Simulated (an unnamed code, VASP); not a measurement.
# One calculation of Ag2O, two programs

File INCAR:

```
SYSTEM = Ag2O
PREC     = Accurate       ! precision mode
ENCUT    = 600            ! plane-wave cutoff, eV
EDIFF    = 1E-7           ! SCF threshold, eV
ISMEAR   = -1             ! smearing method
SIGMA    = 0.1            ! smearing width, eV
LREAL    = .FALSE.        ! projectors in reciprocal space
LASPH    = .TRUE.         ! aspherical terms in the spheres
NELM     = 120            ! most SCF steps
ALGO     = Normal         ! electronic algorithm
ISIF     = 3              ! what is computed and relaxed
LWAVE    = .FALSE.        ! write WAVECAR
LCHARG   = .FALSE.        ! write CHGCAR
GGA      = PS             ! functional
IBRION   = 2              ! ionic algorithm
NSW      = 80             ! ionic steps
EDIFFG   = -0.01          ! ionic threshold
GGA_COMPAT= .FALSE.      
NELMIN   = 4
```

File KPOINTS:

```
Automatic mesh
0
G
  7 7 7
  0 0 0
```

File POSCAR:

```
Ag2O
1.0
    4.7180000000      0.0000000000      0.0000000000
    0.0000000000      4.7180000000      0.0000000000
    0.0000000000      0.0000000000      4.7180000000
Ag O
4 2
Direct
    0.2500000000      0.2500000000      0.2500000000
    0.2500000000      0.7500000000      0.7500000000
    0.7500000000      0.7500000000      0.2500000000
    0.7500000000      0.2500000000      0.7500000000
    0.0000000000      0.0000000000      0.0000000000
    0.5000000000      0.5000000000      0.5000000000
```

Input for the unnamed code:

```yaml
crystal:
  lattice:
    - [4.718, 0.0, 0.0]
    - [0.0, 4.718, 0.0]
    - [0.0, 0.0, 4.718]
  atoms:
    - { symbol: Ag, position: [0.25, 0.25, 0.25] }
    - { symbol: Ag, position: [0.25, 0.75, 0.75] }
    - { symbol: Ag, position: [0.75, 0.75, 0.25] }
    - { symbol: Ag, position: [0.75, 0.25, 0.75] }
    - { symbol: O, position: [0.0, 0.0, 0.0] }
    - { symbol: O, position: [0.5, 0.5, 0.5] }
  symmetry: { tolerance: 0.0003 }
hamiltonian:
  xc: pbesol
  pseudopotentials: { kind: paw, paw: { folder: soft_1 } }
basis:
  ecutwfc: 420
magnetization:
  spin_polarized: false
scf:
  occupations: { method: fermi_dirac, width: 0.1 }
kpoints:
  mp_grid: { grid: [7, 7, 7], shift: [0, 0, 0] }
output:
  forces: true
  stress: true
  eigenvalues: true
relax:
  max_steps: 60
  cell: {}
```

Alike in both runs: task relaxation of cell and atoms; functional PBEsol; k mesh 7 × 7 × 7; occupations fermi-dirac, width 0.1 eV; no spin polarisation.

```csv
,VASP,unnamed code
version,VASP 6.6.1,unnamed code
potentials or method,"VASP PAW PBE potentials, release 64 (Ag, O)",PAW plane waves
plane-wave cutoff (eV),600,420
valence electrons in the cell,56,88
```

The unnamed code gave:

* gap on the k mesh at the Fermi level, each at its own relaxed structure (eV): none
* relaxed volume (Å³/atom): 17.40
* relaxed length of the cell vector where the two differ most in proportion (Å): 4.709

Question: Which values does VASP return?

Answer: gap on the k mesh at the Fermi level, each at its own relaxed structure (eV): none; relaxed volume (Å³/atom): 17.34; relaxed length of the cell vector where the two differ most in proportion (Å): 4.703.

VASP's potentials were made for PBE, not for PBEsol, and the unnamed code warns of the same on its side. A gap of «none» marks a metal or a gap that the smearing closes. VASP's potentials hold 56 valence electrons a cell and the unnamed code's 88, so a difference there can come from the potentials and not from the codes.

Cost of the runs:

|  | unnamed code | VASP |
| --- | --- | --- |
| wall time | 7.8 s | not given |
| run on | 2 threads | 1 core |
| processor | Intel Xeon 6975P-C (Granite Rapids) | Intel Xeon Platinum 8488C (Sapphire Rapids) |
| launch command | `dft run input.yaml --threads 2 --pin off --max-ram 5632MiB --backend cpu --events-out ev --progress --plain --runs-dir out` | `mpirun -np 1 vasp_std > vasp.out` |

Each time is that of a single run on a shared host, so it is rough. The unnamed code's time covers its whole relaxation, of 4 steps. The unnamed code was a development build. These times show the scale of the cost.
